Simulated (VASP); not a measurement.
# Al (I4/mmm) in VASP: further runs, part 2 of 2

VASP 6.6.1. The steps go on from the part before.

## 3. Relaxation of cell and atoms, r2SCAN

This run uses another cell than the first one, of 16.59 Å³/atom.

Contents of POSCAR:

```
Al
1.0
   -1.6427987533      1.6427987533      1.5366049798
    1.6427987533     -1.6427987533      1.5366049798
    1.6427987533      1.6427987533     -1.5366049798
Al
1
Direct
    0.0000000000      0.0000000000      0.0000000000
```

Contents of INCAR.step1:

```
ALGO     = Normal         # electronic algorithm
EDIFF    = 1E-4           # SCF threshold, eV
ENCUT    = 600            # plane-wave cutoff, eV
GGA      = PE             # functional
ISMEAR   = 0              # smearing method
LASPH    = T              # aspherical terms in the spheres
LCHARG   = F              # write CHGCAR
LREAL    = F              # projectors in reciprocal space
LWAVE    = T              # write WAVECAR
NELM     = 80             # most SCF steps
PREC     = Accurate       # precision mode
SIGMA    = 0.1            # smearing width, eV
```

Contents of INCAR.step2:

```
ALGO     = Normal         # electronic algorithm
EDIFF    = 1E-6           # SCF threshold, eV
EDIFFG   = -0.01          # ionic threshold
ENCUT    = 600            # plane-wave cutoff, eV
IBRION   = 2              # ionic algorithm
ISIF     = 3              # what is computed and relaxed
ISMEAR   = 0              # smearing method
ISTART   = 1            
LASPH    = T              # aspherical terms in the spheres
LCHARG   = F              # write CHGCAR
LMIXTAU  = T            
LREAL    = F              # projectors in reciprocal space
LWAVE    = F              # write WAVECAR
METAGGA  = R2SCAN         # meta-GGA
NELM     = 80             # most SCF steps
NSW      = 80             # ionic steps
PREC     = Accurate       # precision mode
SIGMA    = 0.1            # smearing width, eV
```

Contents of KPOINTS:

```
k-points
0
Gamma
  18 18 18
```

Potentials or basis: VASP PAW PBE potentials, release 64 (Al).

Started as:

```bash
> cat potpaw_PBE.64/Al/POTCAR > POTCAR
> cp INCAR.step1 INCAR
> mpirun -np 1 vasp_std > vasp.out
> cp INCAR.step2 INCAR
> mpirun -np 1 vasp_std > vasp.out
```

OUTCAR:

```text
EDIFF = 1E-6
   EDIFFG = -0.01
   ENCUT = 600
   IBRION = 2
   ISIF = 3
   ISMEAR = 0
   ISTART = 1
   LASPH = T
   LREAL = F
   METAGGA = R2SCAN
   NELM = 80
   NSW = 80
   PREC = Accurate

 ion  position               nearest neighbor table
   1  0.000  0.000  0.000-

  LATTYP: Found a body centered tetragonal cell.
 ALAT       =     3.2855975066
 C/A-ratio  =     0.9353580143

  Lattice vectors:

 A1 = (  -1.6427987533,   1.6427987533,   1.5366049798)
 A2 = (   1.6427987533,  -1.6427987533,   1.5366049798)
 A3 = (   1.6427987533,   1.6427987533,  -1.5366049798)

Analysis of symmetry for initial positions (statically):
=====================================================================
 Subroutine PRICEL returns:
 Original cell was already a primitive cell.

 Routine SETGRP: Setting up the symmetry group for a
 body centered tetragonal supercell.

 Subroutine GETGRP returns: Found 16 space group operations
 (whereof 16 operations were pure point group operations)
 out of a pool of 16 trial point group operations.

The static configuration has the point symmetry D_4h.

Analysis of symmetry for dynamics (positions and initial velocities):
=====================================================================
 Subroutine PRICEL returns:
 Original cell was already a primitive cell.

 Routine SETGRP: Setting up the symmetry group for a
 body centered tetragonal supercell.

 Subroutine GETGRP returns: Found 16 space group operations
 (whereof 16 operations were pure point group operations)
 out of a pool of 16 trial point group operations.

The dynamic configuration has the point symmetry D_4h.

 Subroutine INISYM returns: Found 16 space group operations
 (whereof 16 operations are pure point group operations),
 and found     1 'primitive' translations

----------------------------------------------------------------------------------------

[... 137 lines left out ...]
  ---------------------------------------------------
  free energy    TOTEN  =        -6.62901031 eV

  energy without entropy =       -6.62761203  energy(sigma->0) =       -6.62831117

------------------------ aborting loop because EDIFF is reached ----------------------------------------

  FORCE on cell =-STRESS in cart. coord.  units (eV):
  Direction    XX          YY          ZZ          XY          YZ          ZX
  --------------------------------------------------------------------------------------
  -------------------------------------------------------------------------------------
  Total       -0.1485667     -0.1485667     -0.3607736      0.0000000     -0.0000000      0.0000000
  in kB      -14.3496399    -14.3496399    -34.8461203      0.0000000     -0.0000000      0.0000000
  external PRESSURE =     -21.1818000 kB  Pullay stress =       0.0000000 kB
[... 86 lines left out ...]
  FREE ENERGIE OF THE ION-ELECTRON SYSTEM (eV)
  ---------------------------------------------------
  free  energy   TOTEN  =        -6.6331787994 eV

  energy  without entropy=       -6.6318023053  energy(sigma->0) =       -6.63249055

[... ionic steps 4 to 10 ...]

--------------------------------------- Ionic step       11  -------------------------------------------

 number of electron       3.0000000 magnetization

------------------------ aborting loop because EDIFF is reached ----------------------------------------
[... 65 lines left out ...]
--------------------------------------- Ionic step       13  -------------------------------------------

 number of electron       3.0000000 magnetization

 Free energy of the ion-electron system (eV)
  ---------------------------------------------------
  ext. energy  EPLUGINS =         0.00000000
  ---------------------------------------------------
  free energy    TOTEN  =        -6.64374770 eV

  energy without entropy =       -6.64164619  energy(sigma->0) =       -6.64269694

 E-fermi :   8.1166     XC(G=0): -10.9568

 val. band max:        8.1093918946   @ k =  -0.3889  -0.4444   0.3333
 cond. band min:       8.1173633945   @ k =  -0.0556  -0.3889   0.0556
 fundamental gap:      0.0079714999
 Fermi energy:         8.1166152341

 k-point     1 :       0.0000    0.0000    0.0000
  band No.  band energies     occupation
      1      -3.8020      2.00000
      2      19.0245      0.00000
      3      21.5695      0.00000
      4      21.5695      0.00000
      5      22.2909      0.00000
[... 177 lines left out ...]
 k-point    24 :      -0.2222    0.0556    0.0000
  band No.  band energies     occupation
      1      -2.5368      2.00000
      2      15.2789      0.00000
      3      17.1231      0.00000
      4      19.0650      0.00000
      5      21.0816      0.00000

 [... further k-points ...]

------------------------ aborting loop because EDIFF is reached ----------------------------------------

  FORCE on cell =-STRESS in cart. coord.  units (eV):
  Direction    XX          YY          ZZ          XY          YZ          ZX
  --------------------------------------------------------------------------------------
  -------------------------------------------------------------------------------------
  Total       -0.0047343     -0.0047343      0.0059830      0.0000000     -0.0000000     -0.0000000
  in kB       -0.4652739     -0.4652739      0.5879908      0.0000000     -0.0000000     -0.0000000
  external PRESSURE =      -0.1141857 kB  Pullay stress =       0.0000000 kB
[... 16 lines left out ...]
  FREE ENERGIE OF THE ION-ELECTRON SYSTEM (eV)
  ---------------------------------------------------
  free  energy   TOTEN  =        -6.6437477010 eV

  energy  without entropy=       -6.6416461886  energy(sigma->0) =       -6.64269694

 reached required accuracy - stopping structural energy minimisation
```

Wall time 13 min (1 thread of Intel Xeon Platinum 8488C (Sapphire Rapids), shared host); peak memory 0.18 GiB.

Results:

```
Free energy                           : -6.6437 eV
Relaxed volume                        : 16.30 Å³/atom
Relaxed cell                          : a = 2.793 Å, b = 2.793 Å, c = 2.793 Å, α = 104.27°, β = 104.27°, γ = 120.46°
Space group after relaxing (to 0.1 Å) : I4/mmm (No. 139)
Energy gained by relaxing             : 14.7 meV/atom
Ionic steps                           : 13
Pressure after relaxing               : 0.0 GPa
Band gap on the k mesh                : zero (an odd number of electrons rules out a gap without spin polarisation)
```

Stress tensor (GPa, compression positive):
```
-0.05  0.00  0.00
 0.00 -0.05  0.00
 0.00  0.00  0.06
```

Step by step:
| step | energy change (eV) | largest force (eV/Å) | pressure (GPa) | volume (Å³) |
| --- | --- | --- | --- | --- |
| 1 | 0.0000 | 0.0000 | -2.12 | 16.59 |
| 2 | -0.0042 | 0.0000 | 0.49 | 16.07 |
| 3 | -0.0042 | 0.0000 | 0.38 | 16.09 |
| 4 | -0.0051 | 0.0000 | 0.28 | 16.11 |
| 5 | -0.0088 | 0.0000 | 0.14 | 16.16 |
| 6 | -0.0125 | 0.0000 | -0.05 | 16.24 |
| 7 | -0.0132 | 0.0000 | -0.04 | 16.25 |
| 8 | -0.0147 | 0.0000 | 0.10 | 16.27 |
| 9 | -0.0146 | 0.0000 | 0.22 | 16.27 |
| 10 | -0.0147 | 0.0000 | 0.14 | 16.27 |
| 11 | -0.0147 | 0.0000 | 0.16 | 16.27 |
| 12 | -0.0144 | 0.0000 | -0.64 | 16.42 |
| 13 | -0.0147 | 0.0000 | -0.01 | 16.30 |

Final structure:
```xyz
1
Lattice="-1.7143 1.7143 1.3868 1.7143 -1.7143 1.3868 1.7143 1.7143 -1.3868" Properties=species:S:1:pos:R:3 pbc="T T T"
Al    0.0000    0.0000    0.0000
```

Caveat: the PAW data sets were made with another functional, which shifts forces and pressure a little.
